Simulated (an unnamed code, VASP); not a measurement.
## One calculation of NbC, two programs

```xyz
2
Lattice="0.0000 2.2150 2.2150 2.2150 0.0000 2.2150 2.2150 2.2150 0.0000" Properties=species:S:1:pos:R:3 pbc="T T T"
Nb    0.0000    0.0000    0.0000
C     2.2150    2.2150    2.2150
```

Alike in both runs: functional revPBE; dispersion D3(BJ); k mesh 11 × 11 × 11; no spin polarisation.

The unnamed code relaxed the structure, and its values are those at the end. VASP's run is a single point on that final structure, the one shown.

```csv
,VASP,unnamed code
version,VASP 6.6.1,unnamed code
potentials or method,"VASP PAW PBE potentials, release 64 (Nb_sv, C), cutoff 600 eV","plane waves, PAW"
occupations,"methfessel-paxton of order 1, width 0.1 eV",cold
valence electrons in the cell,17,17
```

|  | VASP | unnamed code | unnamed code less VASP |
| --- | --- | --- | --- |
| pressure (GPa) | -0.7 | 0.0 | +0.67 |

VASP's potentials were made for PBE, not for revPBE.

Time and hardware:

|  | unnamed code | VASP |
| --- | --- | --- |
| wall time | 4.9 s | not given |
| run on | 1 thread | 1 core |
| processor | Arm Neoverse V1 | Intel Xeon 8259CL |
| launch command | not recorded | `mpirun -np 1 vasp_std > vasp.out` |

Each run was timed once on a host shared with other jobs, which can slow it. The unnamed code's time covers its whole relaxation, of 5 steps. The unnamed code was a development build.
